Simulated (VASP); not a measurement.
# Ta (Pm-3m) in VASP: further runs, part 2 of 2

VASP 6.6.1.

**3. Electric field gradients, PBE (volume scaled by 0.98)**

Input file INCAR:

```
SYSTEM = Ta
PREC = Accurate ; ENCUT = 520
EDIFF = 1E-8 ; ISMEAR = -1
SIGMA = 0.03 ; LREAL = .False.
LASPH = .True. ; NELM = 100
ALGO = Normal ; ISIF = 2
LWAVE = .False. ; LCHARG = .False.
GGA = PE ; LEFG = .True.
NBANDS = 12
```

Input file KPOINTS:

```
regular mesh
0
Gamma
  13 13 13
  0 0 0
```

Input file POSCAR:

```
Ta
1.0
    2.7233239419      0.0000000000      0.0000000000
    0.0000000000      2.7233239419      0.0000000000
    0.0000000000      0.0000000000      2.7233239419
Ta
1
Direct
    0.0000000000      0.0000000000      0.0000000000
```

Potentials or basis: VASP PAW PBE potentials, release 64 (Ta_pv).

Command:

```
$ cat potpaw_PBE.64/Ta_pv/POTCAR > POTCAR
$ mpirun -np 1 vasp_std > vasp.out
```

OUTCAR:

```text
SYSTEM = Ta
   PREC = Accurate
   ENCUT = 520
   EDIFF = 1E-8
   ISMEAR = -1
   LREAL = .False.
   LASPH = .True.
   NELM = 100
   ISIF = 2
   GGA = PE

 ion  position               nearest neighbor table
   1  0.000  0.000  0.000-

  LATTYP: Found a simple cubic cell.
 ALAT       =     2.7233239419

  Lattice vectors:

 A1 = (   2.7233239419,   0.0000000000,   0.0000000000)
 A2 = (   0.0000000000,   2.7233239419,   0.0000000000)
 A3 = (   0.0000000000,   0.0000000000,   2.7233239419)

Analysis of symmetry for initial positions (statically):
=====================================================================
 Subroutine PRICEL returns:
 Original cell was already a primitive cell.

 Routine SETGRP: Setting up the symmetry group for a
 simple cubic supercell.

 Subroutine GETGRP returns: Found 48 space group operations
[... 9 lines left out ...]

 Routine SETGRP: Setting up the symmetry group for a
 simple cubic supercell.

 Subroutine GETGRP returns: Found 48 space group operations
[... 11 lines left out ...]
                                     Primitive cell

  volume of cell :      20.1975

  direct lattice vectors                    reciprocal lattice vectors
     2.723323942  0.000000000  0.000000000     0.367198329  0.000000000  0.000000000
     0.000000000  2.723323942  0.000000000     0.000000000  0.367198329  0.000000000
     0.000000000  0.000000000  2.723323942     0.000000000  0.000000000  0.367198329

  length of vectors
     2.723323942  2.723323942  2.723323942     0.367198329  0.367198329  0.367198329

  position of ions in fractional coordinates (direct lattice)
     0.000000000  0.000000000  0.000000000

  ion indices of the primitive-cell ions
   primitive index   ion index
                 1           1

----------------------------------------------------------------------------------------

 KPOINTS: regular mesh

Automatic generation of k-mesh.
 Grid dimensions read from file:
 generate k-points for:   13   13   13

 Generating k-lattice:

  Cartesian coordinates                     Fractional coordinates (reciprocal lattice)
     0.028246025  0.000000000  0.000000000     0.076923077  0.000000000  0.000000000
     0.000000000  0.028246025  0.000000000     0.000000000  0.076923077  0.000000000
     0.000000000  0.000000000  0.028246025     0.000000000  0.000000000  0.076923077

  Length of vectors
     0.028246025  0.028246025  0.028246025

  Shift w.r.t. Gamma in fractional coordinates (k-lattice)
     0.000000000  0.000000000  0.000000000

 Subroutine IBZKPT returns following result:
 ===========================================

 Found     84 irreducible k-points:

 Following reciprocal coordinates:
            Coordinates               Weight
  0.000000  0.000000  0.000000      1.000000
  0.076923  0.000000  0.000000      6.000000
  0.153846  0.000000  0.000000      6.000000
  0.230769  0.000000  0.000000      6.000000
  0.307692  0.000000  0.000000      6.000000
  0.384615  0.000000  0.000000      6.000000
[... 41 lines left out ...]
   IBRION =     -1    ionic relax: 0-MD 1-quasi-New 2-CG
   NFREE  =      0    steps in history (QN), initial steepest desc. (CG)
   ISIF   =      2    stress and relaxation
   ISYM   =      2    0-nonsym 1-usesym 2-fastsym
   POTIM  = 0.5000    time-step for ionic-motion
   TEBEG  =    0.0;   TEEND  =   0.0 temperature during run
   PSTRESS=    0.0 pullay stress
   NELECT =      11.0000    total number of electrons
   NUPDOWN=      -1.0000    fix difference up-down
   EMIN   =  10.00;   EMAX   =-10.00  energy-range for DOS
   EFERMI =   0.00;   METHOD = LEGACY
   ISMEAR =    -1;   SIGMA  =   0.03  broadening in eV -4-tet -1-fermi 0-gaus
   EFERMI_NEDOS =   21; number of points for ismear=-14 and -15
   IALGO  =     38    algorithm
   IMIX   =      4    mixing-type and parameters
     AMIX     =   0.40;   BMIX     =  1.00
     AMIX_MAG =   1.60;   BMIX_MAG =  1.00
  volume/ion in A,a.u.               =      20.20       136.30
  Fermi-wavevector in a.u.,A,eV,Ry     =   1.336923  2.526418 24.318554  1.787363
  Thomas-Fermi vector in A             =   2.465512
   LORBIT       =      0    0 simple, 1 ext, 2 COOP (PROOUT), +10 PAW based schemes
   GGA     = PE    functional components
   LHFCALC =     F    Hartree Fock is set to
   AEXX    =    0.0000 exact exchange contribution
   IVDW    =     0    specifies the selected vdW correction
   LEPSILON=     F    determine dielectric tensor
   LRPA    =     F    only Hartree local field effects (RPA)
 non-spin polarized calculation
  energy-cutoff  :      520.00
  volume of cell :       20.20
 maximum number of plane-waves:       554
   NGX = 11   NGY = 11   NGZ = 11

 number of electron      11.0000006 magnetization

 Free energy of the ion-electron system (eV)
  ---------------------------------------------------
  ext. energy  EPLUGINS =         0.00000000
  ---------------------------------------------------
  free energy    TOTEN  =       -10.69877577 eV

  energy without entropy =      -10.69643067  energy(sigma->0) =      -10.69760322

 E-fermi :   4.5937     XC(G=0): -11.9250

 val. band max:        4.5738033509   @ k =   0.3846   0.2308   0.2308
 cond. band min:       4.6211195346   @ k =   0.2308   0.2308   0.1538
 fundamental gap:      0.0473161837
 Fermi energy:         4.5937116241

 k-point     1 :       0.0000    0.0000    0.0000
  band No.  band energies     occupation
      1     -28.7478      2.00000
      2     -28.7478      2.00000
      3     -28.7478      2.00000
      4      -2.7121      2.00000
      5       1.9476      2.00000
      6       1.9476      2.00000
      7      10.8868      0.00000
      8      10.8868      0.00000
      9      10.8868      0.00000
     10      19.0265      0.00000
     11      19.3111      0.00000
     12      19.3111      0.00000
[... 331 lines left out ...]
 k-point    24 :       0.3846    0.3077    0.0000
  band No.  band energies     occupation
      1     -29.7419      2.00000
      2     -29.4816      2.00000
      3     -28.5746      2.00000
      4       1.4557      2.00000
      5       2.6452      2.00000
      6       6.5038      0.00000
      7       7.9050      0.00000
      8       7.9918      0.00000
      9       8.6771      0.00000
     10      14.9773      0.00000
     11      18.3285      0.00000
     12      19.0573      0.00000

 [... further k-points ...]
[... 5 lines left out ...]
  --------------------------------------------------------------------------------------
  -------------------------------------------------------------------------------------
  Total        0.3924332      0.3924332      0.3924332     -0.0000000     -0.0000000      0.0000000
  in kB       31.1299498     31.1299498     31.1299498     -0.0000000     -0.0000000      0.0000000
  external PRESSURE =      31.1299498 kB  Pullay stress =       0.0000000 kB

 VOLUME and BASIS-vectors are now :
 -----------------------------------------------------------------------------
  energy-cutoff  :      520.00
  volume of cell :       20.20
      direct lattice vectors                 reciprocal lattice vectors
     2.723323942  0.000000000  0.000000000     0.367198329  0.000000000  0.000000000
     0.000000000  2.723323942  0.000000000     0.000000000  0.367198329  0.000000000
     0.000000000  0.000000000  2.723323942     0.000000000  0.000000000  0.367198329

 POSITION                                       TOTAL-FORCE (eV/Angst)
 -----------------------------------------------------------------------------------
      0.00000      0.00000      0.00000         0.000000      0.000000      0.000000
 -----------------------------------------------------------------------------------
    total drift:                                0.000000      0.000000      0.000000

  FREE ENERGIE OF THE ION-ELECTRON SYSTEM (eV)
  ---------------------------------------------------
  free  energy   TOTEN  =       -10.6987757665 eV

  energy  without entropy=      -10.6964306661  energy(sigma->0) =      -10.69760322

 Electric field gradients (V/A^2)
---------------------------------------------------------------------
 ion       V_xx      V_yy      V_zz      V_xy      V_xz      V_yz
---------------------------------------------------------------------
   1       0.000    -0.000    -0.000     0.000     0.000    -0.000
---------------------------------------------------------------------

 Electric field gradients after diagonalization (V/A^2)
 (convention: |V_zz| > |V_xx| > |V_yy|)
----------------------------------------------------------------------
 ion       V_xx      V_yy      V_zz     asymmetry (V_yy - V_xx)/ V_zz
----------------------------------------------------------------------
   1      -0.000    -0.000     0.000       0.253
----------------------------------------------------------------------

           NMR quadrupolar parameters

 Cq : quadrupolar parameter    Cq=e*Q*V_zz/h
 eta: asymmetry parameters     (V_yy - V_xx)/ V_zz
 Q  : nuclear electric quadrupole moment in mb (millibarn)
----------------------------------------------------------------------
 ion       Cq(MHz)       eta       Q (mb)
----------------------------------------------------------------------
   1       0.000       0.253       1.000
----------------------------------------------------------------------
```

Wall time 13 s (1 thread of Intel Xeon Platinum 8488C (Sapphire Rapids), shared host); peak memory 0.13 GiB.

Results:

```
Free energy : -10.6988 eV
Pressure    : 3.1 GPa
```

Caveat: the cell differs from its parent crystal (volume scaled by 0.98); without QUAD_EFG the Cq values of the log hold for a quadrupole moment of 1 mb, not for the nuclei; spin-orbit coupling is left out, which moves the levels of the heavy elements.

**4. Electric field gradients, PBE**

This run uses another cell than the first one, of 20.61 Å³/atom, 1.042 times its volume.

Input file INCAR:

```
SYSTEM = Ta
PREC = Accurate
ENCUT = 520
EDIFF = 1E-8
ISMEAR = -1
SIGMA = 0.03
LREAL = .FALSE.
LASPH = .TRUE.
NELM = 60
ALGO = Normal
ISIF = 2
LWAVE = .FALSE.
LCHARG = .FALSE.
GGA = PE
LEFG = .TRUE.
NBANDS = 12
```

Input file KPOINTS:

```
regular mesh
0
G
  13 13 13
  0 0 0
```

Input file POSCAR:

```
Ta
1.0
    2.7417253375      0.0000000000      0.0000000000
    0.0000000000      2.7417253375      0.0000000000
    0.0000000000      0.0000000000      2.7417253375
Ta
1
Direct
    0.0000000000      0.0000000000      0.0000000000
```

Potentials or basis: VASP PAW PBE potentials, release 64 (Ta_pv).

Command:

```
$ cat potpaw_PBE.64/Ta_pv/POTCAR > POTCAR
$ mpirun -np 1 vasp_std > vasp.out
```

OUTCAR:

```text
SYSTEM = Ta
   PREC = Accurate
   ENCUT = 520
   EDIFF = 1E-8
   ISMEAR = -1
   LREAL = .FALSE.
   LASPH = .TRUE.
   NELM = 60
   ISIF = 2
   GGA = PE

 ion  position               nearest neighbor table
   1  0.000  0.000  0.000-

  LATTYP: Found a simple cubic cell.
 ALAT       =     2.7417253375

  Lattice vectors:

 A1 = (   2.7417253375,   0.0000000000,   0.0000000000)
 A2 = (   0.0000000000,   2.7417253375,   0.0000000000)
 A3 = (   0.0000000000,   0.0000000000,   2.7417253375)

Analysis of symmetry for initial positions (statically):
=====================================================================
 Subroutine PRICEL returns:
 Original cell was already a primitive cell.

 Routine SETGRP: Setting up the symmetry group for a
 simple cubic supercell.

 Subroutine GETGRP returns: Found 48 space group operations
[... 9 lines left out ...]

 Routine SETGRP: Setting up the symmetry group for a
 simple cubic supercell.
[... 528 lines left out ...]

 VOLUME and BASIS-vectors are now :
 -----------------------------------------------------------------------------
  energy-cutoff  :      520.00
  volume of cell :       20.61
      direct lattice vectors                 reciprocal lattice vectors
     2.741725338  0.000000000  0.000000000     0.364733836  0.000000000  0.000000000
     0.000000000  2.741725338  0.000000000     0.000000000  0.364733836  0.000000000
     0.000000000  0.000000000  2.741725338     0.000000000  0.000000000  0.364733836

 POSITION                                       TOTAL-FORCE (eV/Angst)
 -----------------------------------------------------------------------------------
      0.00000      0.00000      0.00000         0.000000      0.000000      0.000000
 -----------------------------------------------------------------------------------
    total drift:                                0.000000      0.000000      0.000000

  FREE ENERGIE OF THE ION-ELECTRON SYSTEM (eV)
  ---------------------------------------------------
  free  energy   TOTEN  =       -10.7029322847 eV

  energy  without entropy=      -10.7006339141  energy(sigma->0) =      -10.70178310

 Electric field gradients (V/A^2)
---------------------------------------------------------------------
 ion       V_xx      V_yy      V_zz      V_xy      V_xz      V_yz
---------------------------------------------------------------------
   1       0.000    -0.000     0.000    -0.000    -0.000     0.000
---------------------------------------------------------------------

 Electric field gradients after diagonalization (V/A^2)
 (convention: |V_zz| > |V_xx| > |V_yy|)
----------------------------------------------------------------------
 ion       V_xx      V_yy      V_zz     asymmetry (V_yy - V_xx)/ V_zz
----------------------------------------------------------------------
   1       0.000    -0.000     0.000      -0.657
----------------------------------------------------------------------

           NMR quadrupolar parameters

 Cq : quadrupolar parameter    Cq=e*Q*V_zz/h
 eta: asymmetry parameters     (V_yy - V_xx)/ V_zz
 Q  : nuclear electric quadrupole moment in mb (millibarn)
----------------------------------------------------------------------
 ion       Cq(MHz)       eta       Q (mb)
----------------------------------------------------------------------
   1       0.000      -0.657       1.000
----------------------------------------------------------------------
```

stdout:

```text
POSCAR found type information on POSCAR Ta
 POSCAR found :  1 types and       1 ions
 scaLAPACK will be used
 LDA part: xc-table for (Slater+PW92), standard interpolation
 POSCAR, INCAR and KPOINTS ok, starting setup
 FFT: planning ... GRIDC
 FFT: planning ... GRID_SOFT
 FFT: planning ... GRID
 WAVECAR not read
 entering main loop
ion   1
```

It took 11 s on 1 thread of Intel Xeon Platinum 8488C (Sapphire Rapids), shared host; peak memory 0.14 GiB.

What came out:

```yaml
Free_energy: -10.7029 eV
Pressure: 0.1 GPa
```

Caveat: without QUAD_EFG the Cq values of the log hold for a quadrupole moment of 1 mb, not for the nuclei; spin-orbit coupling is left out, which moves the levels of the heavy elements.

**5. The runs side by side**

```csv
cell,gap on the mesh (eV),pressure (GPa)
"a = 2.705 Å, 1 atom",none,6.5
"a = 2.723 Å, 1 atom",none,3.1
"a = 2.742 Å, 1 atom",none,0.1
```

Alike in all rows: task electric field gradients; level PBE; potentials or basis VASP PAW PBE potentials, release 64 (Ta_pv); no spin polarisation; k mesh 13 × 13 × 13; cutoff (eV) 520; smearing fermi-dirac 0.03 eV.

Caveats: spin-orbit coupling is left out, which moves the levels of the heavy elements.

Total energies depend on the potentials used, so only differences within one code and one set of settings carry meaning.
